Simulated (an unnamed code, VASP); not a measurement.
## Two plane-wave programs on TaAl5Au

Contents of INCAR:

```
  PREC = Accurate
  ENCUT = 600
  EDIFF = 1E-6
  ISMEAR = 0
  SIGMA = 0.1
  LREAL = False
  LASPH = True
  NELM = 80
  ALGO = Fast
  ISIF = 3
  LWAVE = False
  LCHARG = False
  GGA = PE
  IBRION = 2
  NSW = 90
  EDIFFG = -0.04
```

KPOINTS

```
Automatic mesh
0
Gamma
  4 4 4
```

Contents of POSCAR:

```
TaAl5Au
1.0
    4.0000146600      0.0000000000      0.0000000000
    0.0000000000      4.0000146600      0.0000000000
    0.0000000000      0.0000000000      6.3961613500
Ta Al Au
1 5 1
Direct
    0.0000000000      0.0000000000      0.0000000000
    0.0000000000      0.5000000000      0.2980237600
    0.0000000000      0.5000000000      0.7019762400
    0.5000000000      0.0000000000      0.2980237600
    0.5000000000      0.0000000000      0.7019762400
    0.5000000000      0.5000000000      0.0000000000
    0.0000000000      0.0000000000      0.5000000000
```

Input for the unnamed code:

```yaml
crystal:
  lattice:
    - [4.00001466, 0.0, 0.0]
    - [0.0, 4.00001466, 0.0]
    - [0.0, 0.0, 6.39616135]
  atoms:
    - { symbol: Ta, position: [0.0, 0.0, 0.0] }
    - { symbol: Al, position: [0.0, 0.5, 0.29802376] }
    - { symbol: Al, position: [0.0, 0.5, 0.70197624] }
    - { symbol: Al, position: [0.5, 0.0, 0.29802376] }
    - { symbol: Al, position: [0.5, 0.0, 0.70197624] }
    - { symbol: Al, position: [0.5, 0.5, 0.0] }
    - { symbol: Au, position: [0.0, 0.0, 0.5] }
basis:
  ecutwfc: 420
kpoints:
  mp_grid: { grid: [4, 4, 4] }
hamiltonian:
  xc: pbe
scf:
  occupations: { method: gaussian, width: 0.1 }
  lower_state_search: "off"
output:
  forces: true
  stress: true
  eigenvalues: true
relax:
  adjacent_minimum: "off"
  f_tol: 0.04
  max_steps: 70
  cell: { stress_tol: 0.4 }
```

Change from the starting cell: species swapped into the TiGa5Co type (P4/mmm, No. 123).

Alike in both runs: task relaxation of cell and atoms; functional PBE; k mesh 4 × 4 × 4; occupations gaussian, width 0.1 eV; no spin polarisation.

```csv
,VASP,unnamed code
version,VASP 6.6.1,unnamed code
potentials or method,"VASP PAW PBE potentials, release 64 (Ta_pv, Al, Au), cutoff 600 eV","scalar-relativistic, plane waves, PAW"
valence electrons in the cell,37,47
```

|  | VASP | unnamed code | unnamed code less VASP |
| --- | --- | --- | --- |
| gap on the k mesh at the Fermi level, each at its own relaxed structure (eV) | none | none | - |
| relaxed volume (Å³/atom) | 17.31 | 17.33 | +0.023 |
| relaxed cell length with the largest relative difference (Å) | 7.908 | 6.763 | -1.1445 |

A gap of «none» marks a metal or a gap that the smearing closes. One of these differences is far larger than is usual between the two programs; its cause wasn't traced. VASP's potentials hold 37 valence electrons a cell and the unnamed code's 47, so a difference there can come from the potentials and not from the codes.

The k mesh is coarse, so the values compare programs but aren't converged. Neither program's run includes spin-orbit coupling. Noted on VASP's run: the volume moved by over 15 %.

Run times:

- unnamed code: 24 s of wall time on 1 thread of an Arm Neoverse V2, started by `dft run input.yaml --threads 1 --pin off --max-ram 2048MiB --backend cpu --events-out ev --progress --plain --runs-dir out`.

Each time is that of a single run on a shared host, so it is rough. The unnamed code's time covers its whole relaxation, of 7 steps. The unnamed code was a development build. These times show the scale of the cost.
